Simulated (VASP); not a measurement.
# SrVO3 (Pm-3m) in VASP: single point with r2SCAN+D3(BJ)+U

Aim: the single point of SrVO3 with r2SCAN+D3(BJ)+U.

Program: VASP 6.6.1. These are calculated values, not measurements. Logs are shortened: lines on timing, memory, paths and dates and some standing lists are left out, and cuts for length are marked.

### 1 The cell of the first run

Symmetry: Pm-3m, No. 221, cubic system. Conventional cell: a = 3.840 Å, b = 3.840 Å, c = 3.840 Å, α = 90.00°, β = 90.00°, γ = 90.00°. Sr (site symmetry m-3m) has 12 O at 2.72 Å and 8 V at 3.33 Å within 3.6 Å. V (site symmetry m-3m) has 6 O at 1.92 Å within 2.5 Å. Within 2.5 Å of O (site symmetry 4/mmm) lie 2 V at 1.92 Å.

### 2 Single point, r2SCAN+D3(BJ)+U, collinear spin, ferromagnetic start

POSCAR reads:

```
SrVO3
1.0
    3.8403766576      0.0000000000      0.0000000000
    0.0000000000      3.8403766576      0.0000000000
    0.0000000000      0.0000000000      3.8403766576
Sr V O
1 1 3
Direct
    0.5000000000      0.5000000000      0.5000000000
    0.0000000000      0.0000000000      0.0000000000
    0.5000000000      0.0000000000      0.0000000000
    0.0000000000      0.5000000000      0.0000000000
    0.0000000000      0.0000000000      0.5000000000
```

INCAR.step1 reads:

```
SYSTEM = SrVO3
PREC = Accurate
ENCUT = 520
ISMEAR = 0
SIGMA = 0.05
LREAL = .FALSE.
LASPH = .TRUE.
NELM = 150
ISPIN = 2
MAGMOM = 0 1 0 0 0
LMAXMIX = 4
LDAU = .TRUE.
LDAUTYPE = 2
LDAUL = -1 2 -1
LDAUU = 0 1 0
LDAUJ = 0 0 0
NBANDS = 32
GGA = PE
ALGO = Normal
EDIFF = 1E-4
LWAVE = .TRUE.
LCHARG = .FALSE.
```

INCAR.step2 reads:

```
SYSTEM = SrVO3
PREC = Accurate
ENCUT = 520
EDIFF = 1E-6
ISMEAR = 0
SIGMA = 0.05
LREAL = .FALSE.
LASPH = .TRUE.
NELM = 150
ALGO = Normal
ISIF = 2
LWAVE = .FALSE.
LCHARG = .FALSE.
ISPIN = 2
MAGMOM = 0 1 0 0 0
LORBIT = 11
LMAXMIX = 4
LDAU = .TRUE.
LDAUTYPE = 2
LDAUL = -1 2 -1
LDAUU = 0 1 0
LDAUJ = 0 0 0
LDAUPRINT = 1
METAGGA = R2SCAN
LMIXTAU = .TRUE.
IVDW = 12
VDW_S6 = 1.0
VDW_S8 = 0.78981345
VDW_A1 = 0.49484001
VDW_A2 = 5.73083694
NBANDS = 32
ISTART = 1
```

KPOINTS reads:

```
Automatic mesh
0
Gamma
  8 8 8
  0.5 0.5 0.5
```

Potentials or basis: VASP PAW PBE potentials, release 64 (Sr_sv, V_sv, O).

Started as:

```sh
> cat potpaw_PBE.64/Sr_sv/POTCAR potpaw_PBE.64/V_sv/POTCAR potpaw_PBE.64/O/POTCAR > POTCAR
> cp INCAR.step1 INCAR
> mpirun -np 1 vasp_std > vasp.out
> cp INCAR.step2 INCAR
> mpirun -np 1 vasp_std > vasp.out
```

OUTCAR:

```text
SYSTEM = SrVO3
   PREC = Accurate
   ENCUT = 520
   EDIFF = 1E-6
   ISMEAR = 0
   LREAL = .FALSE.
   LASPH = .TRUE.
   NELM = 150
   ISIF = 2
   ISPIN = 2
   LORBIT = 11
   METAGGA = R2SCAN
   IVDW = 12
   ISTART = 1
 IVDW          = 12

 ion  position               nearest neighbor table
   1  0.500  0.500  0.500-   3 2.72   4 2.72   5 2.72   3 2.72   4 2.72   3 2.72   5 2.72   3 2.72
                             4 2.72   5 2.72   4 2.72   5 2.72   2 3.33   2 3.33   2 3.33   2 3.33
   2  0.000  0.000  0.000-   3 1.92   4 1.92   5 1.92   5 1.92   4 1.92   3 1.92   1 3.33   1 3.33
                             1 3.33   1 3.33   1 3.33   1 3.33   1 3.33   1 3.33
   3  0.500  0.000  0.000-   2 1.92   2 1.92   1 2.72   1 2.72   1 2.72   1 2.72
   4  0.000  0.500  0.000-   2 1.92   2 1.92   1 2.72   1 2.72   1 2.72   1 2.72
   5  0.000  0.000  0.500-   2 1.92   2 1.92   1 2.72   1 2.72   1 2.72   1 2.72

  LATTYP: Found a simple cubic cell.
 ALAT       =     3.8403766576

  Lattice vectors:

 A1 = (   3.8403766576,   0.0000000000,   0.0000000000)
 A2 = (   0.0000000000,   3.8403766576,   0.0000000000)
 A3 = (   0.0000000000,   0.0000000000,   3.8403766576)

Analysis of symmetry for initial positions (statically):
=====================================================================
 Subroutine PRICEL returns:
 Original cell was already a primitive cell.

 Routine SETGRP: Setting up the symmetry group for a
 simple cubic supercell.

 Subroutine GETGRP returns: Found 48 space group operations
 (whereof 48 operations were pure point group operations)
 out of a pool of 48 trial point group operations.

The static configuration has the point symmetry O_h .

Analysis of symmetry for dynamics (positions and initial velocities):
=====================================================================
 Subroutine PRICEL returns:
 Original cell was already a primitive cell.

 Routine SETGRP: Setting up the symmetry group for a
 simple cubic supercell.

 Subroutine GETGRP returns: Found 48 space group operations
 (whereof 48 operations were pure point group operations)
 out of a pool of 48 trial point group operations.

The dynamic configuration has the point symmetry O_h .

Analysis of structural, dynamic, and magnetic symmetry:
=====================================================================
 Subroutine PRICEL returns:
 Original cell was already a primitive cell.

 Routine SETGRP: Setting up the symmetry group for a
 simple cubic supercell.

 Subroutine GETGRP returns: Found 48 space group operations
 (whereof 48 operations were pure point group operations)
[... 177 lines left out ...]
  o =  0.4467  v =  1.0000  0.0000  0.0000  0.0000  0.0000  0.0000  0.0000  0.0000  0.0000  0.0000      0.0000  0.0000  0.0000  0.0000  0.0000  0.0000  0.0000  0.0000  0.0000  0.0000

 number of electron      41.0000017 magnetization       1.0007811

 Free energy of the ion-electron system (eV)
  ---------------------------------------------------
  ext. energy  EPLUGINS =         0.00000000
  ---------------------------------------------------
  free energy    TOTEN  =       -61.44699681 eV

  energy without entropy =      -61.44196962  energy(sigma->0) =      -61.44448322

 E-fermi :   6.0370     XC(G=0): -12.2691

 val. band max:        6.0348228628   @ k =   0.3125   0.0625   0.0625
 cond. band min:       6.0676037538   @ k =   0.3125   0.3125   0.0625
 fundamental gap:      0.0327808910
 Fermi energy:         6.0369623152

 spin component 1

 k-point     1 :       0.0625    0.0625    0.0625
  band No.  band energies     occupation
      1     -63.1772      1.00000
      2     -35.8740      1.00000
      3     -35.8739      1.00000
      4     -35.8739      1.00000
      5     -29.6265      1.00000
      6     -14.7218      1.00000
[... 689 lines left out ...]
     31      16.0451      0.00000
     32      19.9056      0.00000
 Fermi energy:         6.0369623152

 spin component 2

 k-point     1 :       0.0625    0.0625    0.0625
  band No.  band energies     occupation
      1     -61.7345      1.00000
      2     -34.4402      1.00000
      3     -34.4401      1.00000
      4     -34.4400      1.00000
      5     -29.6281      1.00000
      6     -14.7621      1.00000
[... 689 lines left out ...]
     31      16.1080      0.00000
     32      19.9192      0.00000

------------------------ aborting loop because EDIFF is reached ----------------------------------------

 Edisp (eV)   -0.63513

 E8    (eV) :    -0.2201

  FORCE on cell =-STRESS in cart. coord.  units (eV):
  Direction    XX          YY          ZZ          XY          YZ          ZX
  --------------------------------------------------------------------------------------
  -------------------------------------------------------------------------------------
  Total       0.06568     0.06568     0.06568     0.00000     0.00000    -0.00000
  in kB       1.85780     1.85780     1.85780     0.00000     0.00000    -0.00000
  external pressure =        1.86 kB  Pullay stress =        0.00 kB

 VOLUME and BASIS-vectors are now :
 -----------------------------------------------------------------------------
  energy-cutoff  :      520.00
  volume of cell :       56.64
      direct lattice vectors                 reciprocal lattice vectors
     3.840376658  0.000000000  0.000000000     0.260391125  0.000000000  0.000000000
     0.000000000  3.840376658  0.000000000     0.000000000  0.260391125  0.000000000
     0.000000000  0.000000000  3.840376658     0.000000000  0.000000000  0.260391125

 POSITION                                       TOTAL-FORCE (eV/Angst)
 -----------------------------------------------------------------------------------
      1.92019      1.92019      1.92019         0.000000      0.000000      0.000000
      0.00000      0.00000      0.00000         0.000000      0.000000      0.000000
      1.92019      0.00000      0.00000         0.000000      0.000000      0.000000
      0.00000      1.92019      0.00000         0.000000      0.000000      0.000000
      0.00000      0.00000      1.92019         0.000000      0.000000      0.000000
 -----------------------------------------------------------------------------------
    total drift:                                0.000000     -0.000000      0.000000

  FREE ENERGIE OF THE ION-ELECTRON SYSTEM (eV)
  ---------------------------------------------------
  free  energy   TOTEN  =       -62.0821224691 eV

  energy  without entropy=      -62.0770952855  energy(sigma->0) =      -62.07960888

 total charge

# of ion       s       p       d       tot
------------------------------------------
    1        1.999   5.892   0.202   8.094
    2        2.280   6.347   2.858  11.485
    3        1.568   3.522   0.000   5.091
    4        1.568   3.522   0.000   5.091
    5        1.568   3.522   0.000   5.091
--------------------------------------------------
tot          8.984  22.806   3.061  34.851

 magnetization (x)

# of ion       s       p       d       tot
------------------------------------------
    1       -0.000  -0.001   0.002   0.000
    2        0.009   0.010   1.043   1.062
    3       -0.001  -0.038   0.000  -0.039
    4       -0.001  -0.038   0.000  -0.039
    5       -0.001  -0.038   0.000  -0.039
--------------------------------------------------
tot          0.005  -0.104   1.045   0.946
```

OSZICAR.step1:

```text
N       E                     dE             d eps       ncg     rms          rms(c)
DAV:   1     0.368790050607E+03    0.36879E+03   -0.21589E+04  2568   0.134E+03
DAV:   2    -0.263502602624E+02   -0.39514E+03   -0.37967E+03  3032   0.385E+02
DAV:   3    -0.482345458062E+02   -0.21884E+02   -0.21679E+02  3432   0.945E+01
DAV:   4    -0.488435617746E+02   -0.60902E+00   -0.60763E+00  3696   0.107E+01
DAV:   5    -0.488498969984E+02   -0.63352E-02   -0.63348E-02  3184   0.979E-01    0.388E+01
DAV:   6    -0.398286033297E+02    0.90213E+01   -0.46689E+01  2808   0.567E+01    0.177E+01
DAV:   7    -0.388965938825E+02    0.93201E+00   -0.19446E+01  2648   0.389E+01    0.174E+01
DAV:   8    -0.382492219857E+02    0.64737E+00   -0.16327E+00  2904   0.111E+01    0.620E+00
DAV:   9    -0.382873384774E+02   -0.38116E-01   -0.41123E-01  3120   0.506E+00    0.263E+00
DAV:  10    -0.382334903340E+02    0.53848E-01   -0.18218E-01  2872   0.391E+00    0.464E-01
DAV:  11    -0.382345267230E+02   -0.10364E-02   -0.52621E-03  3072   0.437E-01    0.336E-01
DAV:  12    -0.382346202906E+02   -0.93568E-04   -0.38274E-03  3112   0.368E-01    0.205E-01
DAV:  13    -0.382349513451E+02   -0.33105E-03   -0.68203E-04  2768   0.196E-01    0.102E-01
DAV:  14    -0.382349520910E+02   -0.74588E-06   -0.64324E-05  1432   0.579E-02
   1 F= -.38234952E+02 E0= -.38233646E+02  d E =-.261184E-02  mag=     0.6228
```

Run time: 1.8 min. Hardware: 1 thread of Intel Xeon 6975P-C (Granite Rapids), shared host; peak memory 0.24 GiB.

Results:

```yaml
Free_energy: -62.0821 eV
Pressure: 0.2 GPa
Band_gap_on_the_k_mesh: zero (filled and empty bands overlap)
Net_moment: 1.00 μB per cell
Site_moments: Sr +0.00; V +1.06; O -0.04 μB
Valence_electrons_inside_the_program's_atomic_spheres: Sr 8.09; V 11.48; O 5.09
Dispersion_energy_per_atom: -0.127 eV
```

Levels at points of the mesh, in eV from the Fermi level:
Spin up:
```csv
k point,band 18,band 19,band 20,band 21,band 22,band 23,band 24,band 25
"(0.06, 0.06, 0.06)",-2.79,-2.58,-2.58,-1.34,-1.31,-1.31,1.54,1.54
```
Spin down:
| k point | band 16 | band 17 | band 18 | band 19 | band 20 | band 21 | band 22 | band 23 | band 24 | band 25 |
| --- | --- | --- | --- | --- | --- | --- | --- | --- | --- | --- |
| (0.06, 0.06, 0.06) | -3.55 | -3.30 | -2.77 | -2.62 | -2.62 | 0.54 | 0.57 | 0.57 | 2.16 | 2.16 |

Eigenvalues of the final occupation matrices:
| site | spin | trace | eigenvalues |
| --- | --- | --- | --- |
| site 2 d | 1 | 1.97 | 0.32 0.32 0.45 0.45 0.45 |
| site 2 d | 2 | 0.92 | 0.11 0.11 0.11 0.29 0.29 |

Caveat: the PAW data sets were made with another functional, which shifts forces and pressure a little.

The gap in the log of VASP goes by the Fermi energy; the results here count the filled bands.